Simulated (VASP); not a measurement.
# W: single point with PBE+D3(BJ)

Crystal: W.

```
W
1.0
     5.04041    0.00000    0.00000
     0.00000    5.04041    0.00000
     0.00000    0.00000    5.04041
W
8
Direct
  0.00000 0.00000 0.00000
  0.50000 0.50000 0.50000
  0.00000 0.50000 0.25000
  0.00000 0.50000 0.75000
  0.25000 0.00000 0.50000
  0.75000 0.00000 0.50000
  0.50000 0.75000 0.00000
  0.50000 0.25000 0.00000
```

```
Program                : VASP 6.6.1
Task                   : single point
Functional             : PBE
Dispersion             : D3(BJ)
Potentials or basis    : VASP PAW PBE potentials, release 64 (W_sv)
Cutoff                 : 520 eV
k mesh                 : 8 × 8 × 8
Occupations            : gaussian, width 0.1 eV
Spin                   : no spin polarisation
Dipole correction      : no
Further INCAR settings : ALGO = Fast; EDIFF = 1e-07; NBANDS = 66
```

| Item | Value |
| --- | --- |
| Pressure | 0.7 GPa |
| Band gap on the k mesh | zero (bands 56 and 57 overlap by 0.89 eV) |
| Dispersion energy per atom | -0.688 eV |

Levels at points of the mesh, in eV from the Fermi level:
```
           k point  band 54  band 55  band 56  band 57  band 58  band 59
(0.00, 0.00, 0.00)    -1.50    -0.49    -0.49    -0.49     1.65     1.65
(0.50, 0.00, 0.00)    -1.15    -0.94    -0.94     0.55     0.55     0.80
(0.50, 0.50, 0.00)    -0.95    -0.95     0.28     0.28     0.31     0.57
(0.50, 0.50, 0.50)    -1.39    -1.39    -1.39     1.36     1.36     1.36
```

Run time: 12 min on 1 thread of Oxide Virtual Turin-like Processor, on a shared host, peak memory 0.33 GiB.

Caveat: spin-orbit coupling is left out, which moves the levels of the heavy elements.
